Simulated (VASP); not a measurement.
# MoS2 (P-3m1) in VASP: notebook

Runs on MoS2. Level: PBE+D3(BJ). Tasks: single point.

Program: VASP 6.6.1. These are calculated values, not measurements. Logs are shortened: lines on timing, memory, paths and dates and some standing lists are left out, and cuts for length are marked.

## Step 1: The cell of the first run

The typed cell holds 6 atoms: a = 3.181 Å, b = 3.181 Å, c = 12.749 Å, α = 90.00°, β = 90.00°, γ = 120.00°.

## Step 2: Single point, PBE+D3(BJ)

File INCAR:

```
SYSTEM = MoS2
  PREC = Accurate
  ENCUT = 520
  EDIFF = 1E-6
  ISMEAR = 0
  SIGMA = 0.05
  LREAL = .False.
  LASPH = .True.
  NELM = 100
  ALGO = Normal
  ISIF = 2
  LWAVE = .False.
  LCHARG = .False.
  GGA = PE
  IVDW = 12
  NBANDS = 35
```

File KPOINTS:

```
Automatic mesh
0
Gamma
  12 12 4
  0 0 0
```

File POSCAR:

```
MoS2
1.0
    3.1808000000      0.0000000000      0.0000000000
   -1.5904000000      2.7546536043      0.0000000000
    0.0000000000      0.0000000000     12.7490000000
Mo S
2 4
Direct
    0.6666666667      0.3333333333      0.2501439769
    0.3333333333      0.6666666667      0.7498560231
    0.3333333333      0.6666666667      0.3795985159
    0.6666666667      0.3333333333      0.8793132861
    0.3333333333      0.6666666667      0.1206867139
    0.6666666667      0.3333333333      0.6204014841
```

Potentials or basis: VASP PAW PBE potentials, release 64 (Mo_sv, S).

Command:

```console
> cat potpaw_PBE.64/Mo_sv/POTCAR potpaw_PBE.64/S/POTCAR > POTCAR
> mpirun -np 1 vasp_std > vasp.out
```

OUTCAR:

```text
SYSTEM = MoS2
   PREC = Accurate
   ENCUT = 520
   EDIFF = 1E-6
   ISMEAR = 0
   LREAL = .False.
   LASPH = .True.
   NELM = 100
   ISIF = 2
   GGA = PE
   IVDW = 12
 IVDW          = 12

 ion  position               nearest neighbor table
   1  0.667  0.333  0.250-   3 2.47   3 2.47   3 2.47   5 2.47   5 2.47   5 2.47
   2  0.333  0.667  0.750-   6 2.47   6 2.47   6 2.47   4 2.47   4 2.47   4 2.47
   3  0.333  0.667  0.380-   1 2.47   1 2.47   1 2.47
   4  0.667  0.333  0.879-   2 2.47   2 2.47   2 2.47
   5  0.333  0.667  0.121-   1 2.47   1 2.47   1 2.47
   6  0.667  0.333  0.620-   2 2.47   2 2.47   2 2.47

  LATTYP: Found a hexagonal cell.
 ALAT       =     3.1808000000
 C/A-ratio  =     4.0081111670

  Lattice vectors:

 A1 = (   3.1808000000,   0.0000000000,   0.0000000000)
 A2 = (  -1.5904000000,   2.7546536043,   0.0000000000)
 A3 = (   0.0000000000,   0.0000000000,  12.7490000000)

Analysis of symmetry for initial positions (statically):
=====================================================================
 Subroutine PRICEL returns:
 Original cell was already a primitive cell.

 Routine SETGRP: Setting up the symmetry group for a
 hexagonal supercell.

 Subroutine GETGRP returns: Found 12 space group operations
 (whereof 12 operations were pure point group operations)
 out of a pool of 24 trial point group operations.

The static configuration has the point symmetry D_3d.

Analysis of symmetry for dynamics (positions and initial velocities):
=====================================================================
 Subroutine PRICEL returns:
 Original cell was already a primitive cell.

 Routine SETGRP: Setting up the symmetry group for a
 hexagonal supercell.

 Subroutine GETGRP returns: Found 12 space group operations
 (whereof 12 operations were pure point group operations)
 out of a pool of 24 trial point group operations.

The dynamic configuration has the point symmetry D_3d.

 Subroutine INISYM returns: Found 12 space group operations
 (whereof 12 operations are pure point group operations),
 and found     1 'primitive' translations

----------------------------------------------------------------------------------------

                                     Primitive cell

  volume of cell :     111.7068

  direct lattice vectors                    reciprocal lattice vectors
     3.180800000  0.000000000  0.000000000     0.314386318  0.181511025  0.000000000
    -1.590400000  2.754653604  0.000000000     0.000000000  0.363022051  0.000000000
     0.000000000  0.000000000 12.749000000     0.000000000  0.000000000  0.078437525

  length of vectors
     3.180800000  3.180800000 12.749000000     0.363022051  0.363022051  0.078437525

  position of ions in fractional coordinates (direct lattice)
     0.666666667  0.333333333  0.250143977
     0.333333333  0.666666667  0.749856023
     0.333333333  0.666666667  0.379598516
     0.666666667  0.333333333  0.879313286
     0.333333333  0.666666667  0.120686714
     0.666666667  0.333333333  0.620401484

  ion indices of the primitive-cell ions
   primitive index   ion index
                 1           1
                 2           2
                 3           3
                 4           4
                 5           5
                 6           6

----------------------------------------------------------------------------------------

 KPOINTS: Automatic mesh

Automatic generation of k-mesh.
 Grid dimensions read from file:
 generate k-points for:   12   12    4

 Generating k-lattice:

  Cartesian coordinates                     Fractional coordinates (reciprocal lattice)
     0.026198860  0.015125919  0.000000000     0.083333333  0.000000000  0.000000000
     0.000000000  0.030251838  0.000000000     0.000000000  0.083333333  0.000000000
     0.000000000  0.000000000  0.019609381     0.000000000  0.000000000  0.250000000

  Length of vectors
     0.030251838  0.030251838  0.019609381

  Shift w.r.t. Gamma in fractional coordinates (k-lattice)
     0.000000000  0.000000000  0.000000000

 Subroutine IBZKPT returns following result:
 ===========================================

 Found     69 irreducible k-points:

 Following reciprocal coordinates:
            Coordinates               Weight
  0.000000  0.000000  0.000000      1.000000
  0.083333  0.000000  0.000000      6.000000
  0.166667  0.000000  0.000000      6.000000
  0.250000 -0.000000  0.000000      6.000000
  0.333333 -0.000000  0.000000      6.000000
  0.416667  0.000000  0.000000      6.000000
[... 16 lines left out ...]
  0.166667  0.000000  0.250000      6.000000
  0.000000  0.166667  0.250000      6.000000
 [... further k-points ...]
   k-points           NKPTS =     69   k-points in BZ     NKDIM =     69   number of bands    NBANDS=     35
   number of dos      NEDOS =    301   number of ions     NIONS =      6
   total plane-waves  NPLWV =  55296
   dimension x,y,z NGX =    24 NGY =   24 NGZ =   96
   dimension x,y,z NGXF=    48 NGYF=   48 NGZF=  192
   ions per type =               2   4
   NGX,Y,Z   is equivalent  to a cutoff of  12.54, 12.54, 12.52 a.u.
   NGXF,Y,Z  is equivalent  to a cutoff of  25.09, 25.09, 25.04 a.u.
 SYSTEM =  MoS2
   PREC   = accura    normal or accurate (medium, high low for compatibility)
   ISTART =      0    job   : 0-new  1-cont  2-samecut
   ICHARG =      2    charge: 1-file 2-atom 10-const
   ISPIN  =      1    spin polarized calculation?
   LNONCOLLINEAR =      F non collinear calculations
   LSORBIT =      F    spin-orbit coupling
   LASPH  =      T    aspherical Exc in radial PAW
   ENCUT  =  520.0 eV  38.22 Ry    6.18 a.u.   5.91  5.91 23.70*2*pi/ulx,y,z
   NELM   =    100;   NELMIN=  2; NELMDL= -5     # of ELM steps
   EDIFF  = 0.1E-05   stopping-criterion for ELM
   LREAL  =      F    real-space projection
   EDIFFG = 0.1E-04   stopping-criterion for IOM
   NSW    =      0    number of steps for IOM
   IBRION =     -1    ionic relax: 0-MD 1-quasi-New 2-CG
   NFREE  =      0    steps in history (QN), initial steepest desc. (CG)
   ISIF   =      2    stress and relaxation
   ISYM   =      2    0-nonsym 1-usesym 2-fastsym
   POTIM  = 0.5000    time-step for ionic-motion
   TEBEG  =    0.0;   TEEND  =   0.0 temperature during run
   PSTRESS=    0.0 pullay stress
   NELECT =      52.0000    total number of electrons
   NUPDOWN=      -1.0000    fix difference up-down
   EMIN   =  10.00;   EMAX   =-10.00  energy-range for DOS
   EFERMI =   0.00;   METHOD = LEGACY
   ISMEAR =     0;   SIGMA  =   0.05  broadening in eV -4-tet -1-fermi 0-gaus
   EFERMI_NEDOS =   21; number of points for ismear=-14 and -15
   IALGO  =     38    algorithm
   IMIX   =      4    mixing-type and parameters
     AMIX     =   0.40;   BMIX     =  1.00
     AMIX_MAG =   1.60;   BMIX_MAG =  1.00
  volume/ion in A,a.u.               =      18.62       125.64
  Fermi-wavevector in a.u.,A,eV,Ry     =   1.268770  2.397627 21.902338  1.609776
  Thomas-Fermi vector in A             =   2.401847
   LORBIT       =      0    0 simple, 1 ext, 2 COOP (PROOUT), +10 PAW based schemes
   GGA     = PE    functional components
   LHFCALC =     F    Hartree Fock is set to
   AEXX    =    0.0000 exact exchange contribution
   IVDW    =    12    specifies the selected vdW correction
   LEPSILON=     F    determine dielectric tensor
   LRPA    =     F    only Hartree local field effects (RPA)
 non-spin polarized calculation
 Gauss-broadening in eV      SIGMA  =   0.05
  energy-cutoff  :      520.00
  volume of cell :      111.71
 maximum number of plane-waves:      3032
   NGX = 11   NGY = 11   NGZ = 47

 number of electron      52.0000001 magnetization

 Free energy of the ion-electron system (eV)
  ---------------------------------------------------
  ext. energy  EPLUGINS =         0.00000000
  ---------------------------------------------------
  free energy    TOTEN  =       -43.38403830 eV

  energy without entropy =      -43.38403830  energy(sigma->0) =      -43.38403830

 E-fermi :   6.8445     XC(G=0): -10.6478

 val. band max:        6.6491264256   @ k =   0.0000   0.0000   0.0000
 cond. band min:       7.6394186495   @ k =   0.1667   0.1667   0.0000
 fundamental gap:      0.9902922239
 Fermi energy:         6.8445072286

 k-point     1 :       0.0000    0.0000    0.0000
  band No.  band energies     occupation
      1     -54.5786      2.00000
      2     -54.5786      2.00000
      3     -28.6951      2.00000
      4     -28.6951      2.00000
      5     -28.4736      2.00000
      6     -28.4736      2.00000
[... 27 lines left out ...]
     34       9.1500      0.00000
     35      12.4613      0.00000

 k-point     2 :       0.0833    0.0000    0.0000
  band No.  band energies     occupation
      1     -54.5762      2.00000
      2     -54.5761      2.00000
      3     -28.6906      2.00000
      4     -28.6905      2.00000
      5     -28.4978      2.00000
      6     -28.4978      2.00000
[... 27 lines left out ...]
     34       9.2188      0.00000
     35      12.9199      0.00000

 k-point     3 :       0.1667    0.0000    0.0000
  band No.  band energies     occupation
      1     -54.5696      2.00000
      2     -54.5695      2.00000
      3     -28.6781      2.00000
      4     -28.6781      2.00000
      5     -28.5633      2.00000
      6     -28.5633      2.00000
[... 27 lines left out ...]
     34       9.5944      0.00000
     35      13.7320      0.00000

 k-point     4 :       0.2500   -0.0000    0.0000
  band No.  band energies     occupation
      1     -54.5605      2.00000
      2     -54.5605      2.00000
      3     -28.6611      2.00000
      4     -28.6610      2.00000
      5     -28.6518      2.00000
      6     -28.6518      2.00000
[... 27 lines left out ...]
     34       9.9716      0.00000
     35      13.9602      0.00000

 k-point     5 :       0.3333   -0.0000    0.0000
  band No.  band energies     occupation
      1     -54.5515      2.00000
      2     -54.5515      2.00000
      3     -28.7391      2.00000
      4     -28.7391      2.00000
      5     -28.6440      2.00000
      6     -28.6439      2.00000
[... 638 lines left out ...]
 k-point    22 :       0.0000    0.0833    0.2500
  band No.  band energies     occupation
      1     -54.5762      2.00000
      2     -54.5761      2.00000
      3     -28.6906      2.00000
      4     -28.6905      2.00000
      5     -28.4978      2.00000
      6     -28.4977      2.00000
[... 27 lines left out ...]
     34       9.2143      0.00000
     35      12.9745      0.00000

 k-point    23 :       0.1667    0.0000    0.2500
  band No.  band energies     occupation
      1     -54.5696      2.00000
      2     -54.5695      2.00000
      3     -28.6781      2.00000
      4     -28.6781      2.00000
      5     -28.5633      2.00000
      6     -28.5633      2.00000
[... 27 lines left out ...]
     34       9.5787      0.00000
     35      13.8235      0.00000

 k-point    24 :       0.0000    0.1667    0.2500
  band No.  band energies     occupation
      1     -54.5696      2.00000
      2     -54.5695      2.00000
      3     -28.6781      2.00000
      4     -28.6781      2.00000
      5     -28.5633      2.00000
      6     -28.5633      2.00000
[... 27 lines left out ...]
     34       9.5787      0.00000
     35      13.7996      0.00000

 [... further k-points ...]

------------------------ aborting loop because EDIFF is reached ----------------------------------------

 Edisp (eV)   -2.43588

 E8    (eV) :    -0.9829

  FORCE on cell =-STRESS in cart. coord.  units (eV):
  Direction    XX          YY          ZZ          XY          YZ          ZX
  --------------------------------------------------------------------------------------
  -------------------------------------------------------------------------------------
  Total      -5.05136    -5.05136   -11.03887    -0.00000     0.00000     0.00000
  in kB     -72.45019   -72.45019  -158.32723    -0.00000     0.00000     0.00000
  external pressure =     -101.08 kB  Pullay stress =        0.00 kB

 VOLUME and BASIS-vectors are now :
 -----------------------------------------------------------------------------
  energy-cutoff  :      520.00
  volume of cell :      111.71
      direct lattice vectors                 reciprocal lattice vectors
     3.180800000  0.000000000  0.000000000     0.314386318  0.181511025  0.000000000
    -1.590400000  2.754653604  0.000000000     0.000000000  0.363022051  0.000000000
     0.000000000  0.000000000 12.749000000     0.000000000  0.000000000  0.078437525

 POSITION                                       TOTAL-FORCE (eV/Angst)
 -----------------------------------------------------------------------------------
      1.59040      0.91822      3.18909        -0.000000      0.000000     -0.000827
     -0.00000      1.83644      9.55991         0.000000     -0.000000      0.000827
     -0.00000      1.83644      4.83950        -0.000000     -0.000000     -1.520313
      1.59040      0.91822     11.21037         0.000000      0.000000     -1.519143
     -0.00000      1.83644      1.53863         0.000000      0.000000      1.519143
      1.59040      0.91822      7.90950         0.000000      0.000000      1.520313
 -----------------------------------------------------------------------------------
    total drift:                                0.000000      0.000000      0.000000

  FREE ENERGIE OF THE ION-ELECTRON SYSTEM (eV)
  ---------------------------------------------------
  free  energy   TOTEN  =       -45.8199152647 eV

  energy  without entropy=      -45.8199152647  energy(sigma->0) =      -45.81991526
```

Wall time 5.8 min (1 thread of AMD EPYC (Zen 3), shared host); peak memory 0.34 GiB.

Results:

```yaml
Free_energy: -45.8199 eV
Pressure: -10.1 GPa
Largest_force: 1.520 eV/Å
Band_gap_on_the_k_mesh: 0.99 eV (least direct gap 1.74 eV)
Dispersion_energy_per_atom: -0.406 eV
```

Forces in eV/Å, atoms in the order of the input:
```
Mo   0.000  0.000 -0.001
Mo   0.000  0.000  0.001
S    0.000  0.000 -1.520
S    0.000  0.000 -1.519
S    0.000  0.000  1.519
S    0.000  0.000  1.520
```

Stress tensor (GPa, compression positive):
```
 -7.25   0.00   0.00
  0.00  -7.25   0.00
  0.00   0.00 -15.83
```

Caveat: the stress differs along the axes, from -16 to -7 GPa; forces of over 1 eV/Å act on the atoms, so gaps and moduli don't describe the material at rest. A k mesh can miss the band edges.

## Step 3: Single point, PBE+D3(BJ)

This run uses another cell than the first one, of 16.82 Å³/atom.

File INCAR:

```
SYSTEM = MoS2
ALGO     = Normal         ! electronic algorithm
EDIFF    = 1E-6           ! SCF threshold, eV
ENCUT    = 520            ! plane-wave cutoff, eV
GGA      = PE             ! functional
ISIF     = 2              ! what is computed and relaxed
ISMEAR   = 0              ! smearing method
IVDW     = 12             ! dispersion correction
LASPH    = .TRUE.         ! aspherical terms in the spheres
LCHARG   = .FALSE.        ! write CHGCAR
LREAL    = .FALSE.        ! projectors in reciprocal space
LWAVE    = .FALSE.        ! write WAVECAR
NBANDS   = 35             ! bands
NELM     = 100            ! most SCF steps
PREC     = Accurate       ! precision mode
SIGMA    = 0.05           ! smearing width, eV
```

File KPOINTS:

```
k-points
0
G
  12 12 4
  0 0 0
```

POSCAR: that of step 2 with these lines changed.

```diff
@@ -2,4 +2,4 @@
 1.0
-    3.1808000000      0.0000000000      0.0000000000
-   -1.5904000000      2.7546536043      0.0000000000
+    3.0234000000      0.0000000000      0.0000000000
+   -1.5117000000      2.6183412058      0.0000000000
     0.0000000000      0.0000000000     12.7490000000
```

Potentials or basis: VASP PAW PBE potentials, release 64 (Mo_sv, S).

Command:

```console
> cat potpaw_PBE.64/Mo_sv/POTCAR potpaw_PBE.64/S/POTCAR > POTCAR
> mpirun -np 1 vasp_std > vasp.out
```

It took 2.1 min on 1 thread of Intel Xeon 8481C, shared host; peak memory 0.36 GiB.

The run converged. Its results:

| Quantity | Value |
| --- | --- |
| Free energy | -45.7794 eV |
| Pressure | 3.7 GPa |
| Largest force | 0.673 eV/Å |
| Band gap on the k mesh | 1.05 eV (least direct gap 1.86 eV) |
| Dispersion energy per atom | -0.450 eV |

Forces in eV/Å, atoms in the order of the input:
```
Mo   0.000  0.000 -0.001
Mo   0.000  0.000  0.001
S    0.000  0.000 -0.673
S    0.000  0.000 -0.672
S    0.000  0.000  0.672
S    0.000  0.000  0.673
```

Stress tensor (GPa, compression positive):
```
 9.82  0.00  0.00
 0.00  9.82  0.00
 0.00  0.00 -8.65
```

Levels at points of the mesh, in eV from the valence-band top:
```
           k point  band 24  band 25  band 26  band 27  band 28  band 29
(0.00, 0.00, 0.00)    -1.01    -1.01    -0.12     3.00     3.00     3.02
(0.50, 0.00, 0.00)    -0.92    -0.68    -0.49     2.71     2.79     2.82
(0.00, 0.00, 0.50)    -1.03    -0.44    -0.43     3.01     3.01     3.01
(0.50, 0.00, 0.50)    -0.94    -0.59    -0.59     2.81     2.81     2.93
```

Caveat: the stress differs along the axes, from -9 to 10 GPa. A k mesh can miss the band edges.

## Step 4: Single point, PBE+D3(BJ)

This run uses another cell than the first one, of 16.88 Å³/atom.

File INCAR:

```
PREC = Accurate
ENCUT = 520
EDIFF = 1E-7
ISMEAR = 0
SIGMA = 0.05
LREAL = False
LASPH = True
NELM = 60
ALGO = Normal
ISIF = 2
LWAVE = False
LCHARG = False
GGA = PE
IVDW = 12
NBANDS = 35
```

File KPOINTS:

```
Automatic mesh
0
Gamma
  12 12 4
```

POSCAR: that of step 3 with these lines changed.

```diff
@@ -2,5 +2,5 @@
 1.0
-    3.0234000000      0.0000000000      0.0000000000
-   -1.5117000000      2.6183412058      0.0000000000
-    0.0000000000      0.0000000000     12.7490000000
+    3.0549000000      0.0000000000      0.0000000000
+   -1.5274500000      2.6456210060      0.0000000000
+    0.0000000000      0.0000000000     12.5312000000
 Mo S
```

Command:

```console
> cat potpaw_PBE.64/Mo_sv/POTCAR potpaw_PBE.64/S/POTCAR > POTCAR
> mpirun -np 1 vasp_std > vasp.out
```

Wall time 2.9 min (1 thread of Intel Xeon 8481C, shared host); peak memory 0.36 GiB.

Results (log left out):

* Free energy: -45.9682 eV
* Pressure: 3.3 GPa
* Largest force: 0.395 eV/Å
* Band gap on the k mesh: 1.05 eV (least direct gap 2.04 eV)
* Dispersion energy per atom: -0.449 eV

Forces in eV/Å, atoms in the order of the input:
```
Mo   0.000  0.000 -0.001
Mo   0.000  0.000  0.001
S    0.000  0.000 -0.395
S    0.000  0.000 -0.394
S    0.000  0.000  0.394
S    0.000  0.000  0.395
```

Stress tensor (GPa, compression positive):
```
 7.56  0.00  0.00
 0.00  7.56  0.00
 0.00  0.00 -5.19
```

Levels at points of the mesh, in eV from the valence-band top:
```tsv
k point	band 23	band 24	band 25	band 26	band 27	band 28	band 29	band 30
(0.00, 0.00, 0.00)	-1.31	-1.31	-1.21	0.00	2.82	2.82	2.85	2.85
(0.50, 0.00, 0.00)	-1.03	-1.01	-0.95	-0.73	2.52	2.55	2.60	3.03
(0.00, 0.00, 0.50)	-1.33	-1.33	-0.31	-0.30	2.82	2.82	2.82	2.82
(0.50, 0.00, 0.50)	-1.02	-1.02	-0.84	-0.84	2.53	2.53	2.82	2.82
```

Caveat: the stress differs along the axes, from -5 to 8 GPa. A k mesh can miss the band edges.

[end of part 1 of 2]
